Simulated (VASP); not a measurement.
# HfTeSe in VASP: single point with PBEsol

Aim: the single point of HfTeSe with PBEsol.

Everything below comes from runs of VASP 6.6.1. Logs are shortened: lines on timing, memory, paths and dates and some standing lists are left out, and cuts for length are marked.

## (1) The cell of the first run

The cell holds a slab with vacuum, 3 atoms: a = 3.795 Å, b = 3.795 Å, c = 31.622 Å, α = 90.00°, β = 90.00°, γ = 120.00°.

## (2) Single point, PBEsol

The input, INCAR:

```
ALGO = Normal
DIPOL = 0.5 0.5 0.285
EDIFF = 1E-6
ENCUT = 400
GGA = PS
GGA_COMPAT = F
IDIPOL = 3
ISIF = 2
ISMEAR = 0
LASPH = T
LCHARG = T
LDIPOL = T
LELF = T
LREAL = F
LVACPOTAV = T
LVHAR = T
LWAVE = F
NBANDS = 18
NELM = 120
NELMDL = -8
PREC = Accurate
SIGMA = 0.01
```

The input, KPOINTS:

```
k-points
0
Gamma
  6 6 1
```

The input, POSCAR:

```
HfTeSe
1.0
    3.7951133791      0.0000000000      0.0000000000
   -1.8975566896      3.2866645965      0.0000000000
    0.0000000000      0.0000000000     31.6221494008
Hf Se Te
1 1 1
Direct
    0.3333333333      0.6666666667      0.2884648073
    0.6666666667      0.3333333333      0.3377155630
    0.6666666667      0.3333333333      0.2276515326
```

Potentials or basis: VASP PAW PBE potentials, release 64 (Hf_pv, Se, Te).

Started as:

```
cat potpaw_PBE.64/Hf_pv/POTCAR potpaw_PBE.64/Se/POTCAR potpaw_PBE.64/Te/POTCAR > POTCAR
mpirun -np 1 vasp_std > vasp.out
```

OUTCAR:

```text
EDIFF = 1E-6
   ENCUT = 400
   GGA = PS
   ISIF = 2
   ISMEAR = 0
   LASPH = T
   LREAL = F
   NELM = 120
   NELMDL = -8
   PREC = Accurate

 ion  position               nearest neighbor table
   1  0.333  0.667  0.288-   2 2.69   2 2.69   2 2.69   3 2.92   3 2.92   3 2.92
   2  0.667  0.333  0.338-   1 2.69   1 2.69   1 2.69
   3  0.667  0.333  0.228-   1 2.92   1 2.92   1 2.92

  LATTYP: Found a hexagonal cell.
 ALAT       =     3.7951133791
 C/A-ratio  =     8.3323332512

  Lattice vectors:

 A1 = (   3.7951133791,   0.0000000000,   0.0000000000)
 A2 = (  -1.8975566896,   3.2866645965,   0.0000000000)
 A3 = (   0.0000000000,   0.0000000000,  31.6221494008)

Analysis of symmetry for initial positions (statically):
=====================================================================
 Subroutine PRICEL returns:
 Original cell was already a primitive cell.

 Routine SETGRP: Setting up the symmetry group for a
 hexagonal supercell.

 Subroutine GETGRP returns: Found  6 space group operations
 (whereof  6 operations were pure point group operations)
 out of a pool of 24 trial point group operations.

The static configuration has the point symmetry C_3v.

Analysis of symmetry for dynamics (positions and initial velocities):
=====================================================================
 Subroutine PRICEL returns:
 Original cell was already a primitive cell.

 Routine SETGRP: Setting up the symmetry group for a
 hexagonal supercell.

 Subroutine GETGRP returns: Found  6 space group operations
 (whereof  6 operations were pure point group operations)
 out of a pool of 24 trial point group operations.

The dynamic configuration has the point symmetry C_3v.

 Subroutine INISYM returns: Found  6 space group operations
 (whereof  6 operations are pure point group operations),
 and found     1 'primitive' translations

----------------------------------------------------------------------------------------

                                     Primitive cell

  volume of cell :     394.4314

  direct lattice vectors                    reciprocal lattice vectors
     3.795113379  0.000000000  0.000000000     0.263496739  0.152129913  0.000000000
    -1.897556690  3.286664597  0.000000000     0.000000000  0.304259827  0.000000000
     0.000000000  0.000000000 31.622149401     0.000000000  0.000000000  0.031623404

  length of vectors
     3.795113379  3.795113379 31.622149401     0.304259827  0.304259827  0.031623404

  position of ions in fractional coordinates (direct lattice)
     0.333333333  0.666666667  0.288464807
     0.666666667  0.333333333  0.337715563
     0.666666667  0.333333333  0.227651533

  ion indices of the primitive-cell ions
   primitive index   ion index
                 1           1
                 2           2
                 3           3

----------------------------------------------------------------------------------------

 KPOINTS: k-points

Automatic generation of k-mesh.
 Grid dimensions read from file:
 generate k-points for:    6    6    1

 Generating k-lattice:

  Cartesian coordinates                     Fractional coordinates (reciprocal lattice)
     0.043916123  0.025354986  0.000000000     0.166666667  0.000000000  0.000000000
     0.000000000  0.050709971  0.000000000     0.000000000  0.166666667  0.000000000
     0.000000000  0.000000000  0.031623404     0.000000000  0.000000000  1.000000000

  Length of vectors
     0.050709971  0.050709971  0.031623404

  Shift w.r.t. Gamma in fractional coordinates (k-lattice)
     0.000000000  0.000000000  0.000000000

 Subroutine IBZKPT returns following result:
 ===========================================

 Found      7 irreducible k-points:

 Following reciprocal coordinates:
            Coordinates               Weight
  0.000000  0.000000  0.000000      1.000000
  0.166667 -0.000000  0.000000      6.000000
  0.333333  0.000000  0.000000      6.000000
  0.500000  0.000000  0.000000      3.000000
  0.166667  0.166667  0.000000      6.000000
  0.333333  0.166667  0.000000     12.000000
  0.333333  0.333333  0.000000      2.000000
   k-points           NKPTS =      7   k-points in BZ     NKDIM =      7   number of bands    NBANDS=     18
   number of dos      NEDOS =    301   number of ions     NIONS =      3
   total plane-waves  NPLWV = 164640
   dimension x,y,z NGX =    28 NGY =   28 NGZ =  210
   dimension x,y,z NGXF=    56 NGYF=   56 NGZF=  420
   ions per type =               1   1   1
   NGX,Y,Z   is equivalent  to a cutoff of  12.27, 12.27, 11.04 a.u.
   NGXF,Y,Z  is equivalent  to a cutoff of  24.53, 24.53, 22.08 a.u.
 SYSTEM =  unknown system
   PREC   = accura    normal or accurate (medium, high low for compatibility)
   ISTART =      0    job   : 0-new  1-cont  2-samecut
   ICHARG =      2    charge: 1-file 2-atom 10-const
   ISPIN  =      1    spin polarized calculation?
   LNONCOLLINEAR =      F non collinear calculations
   LSORBIT =      F    spin-orbit coupling
   LASPH  =      T    aspherical Exc in radial PAW
   ENCUT  =  400.0 eV  29.40 Ry    5.42 a.u.   6.19  6.19 51.57*2*pi/ulx,y,z
   NELM   =    120;   NELMIN=  2; NELMDL= -8     # of ELM steps
   EDIFF  = 0.1E-05   stopping-criterion for ELM
   LREAL  =      F    real-space projection
   EDIFFG = 0.1E-04   stopping-criterion for IOM
   NSW    =      0    number of steps for IOM
   IBRION =     -1    ionic relax: 0-MD 1-quasi-New 2-CG
   NFREE  =      0    steps in history (QN), initial steepest desc. (CG)
   ISIF   =      2    stress and relaxation
   ISYM   =      2    0-nonsym 1-usesym 2-fastsym
   POTIM  = 0.5000    time-step for ionic-motion
   TEBEG  =    0.0;   TEEND  =   0.0 temperature during run
   PSTRESS=    0.0 pullay stress
   NELECT =      22.0000    total number of electrons
   NUPDOWN=      -1.0000    fix difference up-down
   EMIN   =  10.00;   EMAX   =-10.00  energy-range for DOS
   EFERMI =   0.00;   METHOD = LEGACY
   ISMEAR =     0;   SIGMA  =   0.01  broadening in eV -4-tet -1-fermi 0-gaus
   EFERMI_NEDOS =   21; number of points for ismear=-14 and -15
   IALGO  =     38    algorithm
   IMIX   =      4    mixing-type and parameters
     AMIX     =   0.40;   BMIX     =  1.00
     AMIX_MAG =   1.60;   BMIX_MAG =  1.00
  volume/ion in A,a.u.               =     131.48       887.25
  Fermi-wavevector in a.u.,A,eV,Ry     =   0.625497  1.182018  5.323231  0.391246
  Thomas-Fermi vector in A             =   1.686423
   LORBIT       =      0    0 simple, 1 ext, 2 COOP (PROOUT), +10 PAW based schemes
   GGA     = PS    functional components
   LHFCALC =     F    Hartree Fock is set to
   AEXX    =    0.0000 exact exchange contribution
   IVDW    =     0    specifies the selected vdW correction
   LEPSILON=     F    determine dielectric tensor
   LRPA    =     F    only Hartree local field effects (RPA)
 non-spin polarized calculation
 Gauss-broadening in eV      SIGMA  =   0.01
  energy-cutoff  :      400.00
  volume of cell :      394.43
 maximum number of plane-waves:      7195
 NGX is ok and might be reduce to    28
   NGX = 13   NGY = 13   NGZ =103

 dipolmoment           0.000000      0.000000      0.013331 electrons x Angstroem

 number of electron      21.9999999 magnetization

 dipolmoment           0.000000      0.000000     -0.010230 electrons x Angstroem

 Free energy of the ion-electron system (eV)
  ---------------------------------------------------
  ext. energy  EPLUGINS =         0.00000000
  ---------------------------------------------------
  free energy    TOTEN  =       -20.53872287 eV

  energy without entropy =      -20.53872287  energy(sigma->0) =      -20.53872287

 E-fermi :  -3.5050     XC(G=0):  -2.3724

 val. band max:       -3.5775300099   @ k =   0.0000   0.0000   0.0000
 cond. band min:      -3.2633225047   @ k =   0.5000   0.0000   0.0000
 fundamental gap:      0.3142075052
 Fermi energy:        -3.5050035682

 k-point     1 :       0.0000    0.0000    0.0000
  band No.  band energies     occupation
      1     -34.5448      2.00000
      2     -34.5448      2.00000
      3     -34.4865      2.00000
      4     -16.5862      2.00000
      5     -14.4229      2.00000
      6      -8.0158      2.00000
[... 10 lines left out ...]
     17       0.0093      0.00000
     18       1.7060      0.00000

 k-point     2 :       0.1667   -0.0000    0.0000
  band No.  band energies     occupation
      1     -34.5731      2.00000
      2     -34.5513      2.00000
      3     -34.4806      2.00000
      4     -16.4030      2.00000
      5     -14.2245      2.00000
      6      -7.6845      2.00000
[... 10 lines left out ...]
     17       1.2186      0.00000
     18       2.1269      0.00000

 k-point     3 :       0.3333    0.0000    0.0000
  band No.  band energies     occupation
      1     -34.6292      2.00000
      2     -34.5643      2.00000
      3     -34.4688      2.00000
      4     -16.0248      2.00000
      5     -13.7193      2.00000
      6      -7.6988      2.00000
[... 10 lines left out ...]
     17       1.6940      0.00000
     18       2.7188      0.00000

 k-point     4 :       0.5000    0.0000    0.0000
  band No.  band energies     occupation
      1     -34.6568      2.00000
      2     -34.5708      2.00000
      3     -34.4629      2.00000
      4     -15.8295      2.00000
      5     -13.3782      2.00000
      6      -8.2957      2.00000
[... 10 lines left out ...]
     17       1.4320      0.00000
     18       3.0921      0.00000

 k-point     5 :       0.1667    0.1667    0.0000
  band No.  band energies     occupation
      1     -34.6101      2.00000
      2     -34.5663      2.00000
      3     -34.4717      2.00000
      4     -16.1216      2.00000
      5     -13.8647      2.00000
      6      -7.2319      2.00000
[... 10 lines left out ...]
     17       2.3813      0.00000
     18       2.8139      0.00000

 k-point     6 :       0.3333    0.1667    0.0000
  band No.  band energies     occupation
      1     -34.6430      2.00000
      2     -34.5848      2.00000
      3     -34.4629      2.00000
      4     -15.8326      2.00000
      5     -13.3897      2.00000
      6      -7.8970      2.00000
[... 10 lines left out ...]
     17       1.8863      0.00000
     18       3.4649      0.00000

 k-point     7 :       0.3333    0.3333    0.0000
  band No.  band energies     occupation
      1     -34.6315      2.00000
      2     -34.6136      2.00000
      3     -34.4600      2.00000
      4     -15.7374      2.00000
      5     -13.2036      2.00000
      6      -7.4690      2.00000
[... 10 lines left out ...]
     17       1.9734      0.00000
     18       2.4800      0.00000

------------------------ aborting loop because EDIFF is reached ----------------------------------------

  FORCE on cell =-STRESS in cart. coord.  units (eV):
  Direction    XX          YY          ZZ          XY          YZ          ZX
  --------------------------------------------------------------------------------------
  -------------------------------------------------------------------------------------
  Total       -1.3832988     -1.3832988     -0.4709280      0.0000000      0.0000000      0.0000000
  in kB       -5.6189483     -5.6189483     -1.9129056      0.0000000      0.0000000      0.0000000
  external PRESSURE =      -4.3836008 kB  Pullay stress =       0.0000000 kB

 VOLUME and BASIS-vectors are now :
 -----------------------------------------------------------------------------
  energy-cutoff  :      400.00
  volume of cell :      394.43
      direct lattice vectors                 reciprocal lattice vectors
     3.795113379  0.000000000  0.000000000     0.263496739  0.152129913  0.000000000
    -1.897556690  3.286664597  0.000000000     0.000000000  0.304259827  0.000000000
     0.000000000  0.000000000 31.622149401     0.000000000  0.000000000  0.031623404

 POSITION                                       TOTAL-FORCE (eV/Angst)
 -----------------------------------------------------------------------------------
     -0.00000      2.19111      9.12188         0.000000     -0.000000      0.098794
      1.89756      1.09555     10.67929         0.000000     -0.000000     -0.183346
      1.89756      1.09555      7.19883        -0.000000      0.000000      0.084553
 -----------------------------------------------------------------------------------
    total drift:                               -0.000000      0.000000      0.000189

  FREE ENERGIE OF THE ION-ELECTRON SYSTEM (eV)
  ---------------------------------------------------
  free  energy   TOTEN  =       -20.5387228679 eV

  energy  without entropy=      -20.5387228679  energy(sigma->0) =      -20.53872287

 vacuum level on the upper side and lower side of the slab         1.945         2.094
```

Wall time 3.9 min (1 thread of Intel Xeon 8259CL, shared host); peak memory 0.42 GiB.

What came out:

```
Free energy            : -20.5387 eV
Largest force          : 0.183 eV/Å
Band gap on the k mesh : 0.31 eV, indirect (least direct gap 0.77 eV)
```

Forces in eV/Å, atoms in the order of the input:
```
Hf   0.000  0.000  0.099
Se   0.000  0.000 -0.183
Te   0.000  0.000  0.085
```

Levels at points of the mesh, in eV from the valence-band top:
| k point | band 9 | band 10 | band 11 | band 12 | band 13 | band 14 |
| --- | --- | --- | --- | --- | --- | --- |
| (0.00, 0.00, 0.00) | -0.95 | 0.00 | 0.00 | 1.73 | 3.41 | 3.41 |
| (0.50, 0.00, 0.00) | -2.13 | -0.71 | -0.46 | 0.31 | 3.37 | 3.47 |

Caveat: the PAW data sets were made with another functional, which shifts forces and pressure a little; spin-orbit coupling is left out, which moves the levels of the heavy elements.
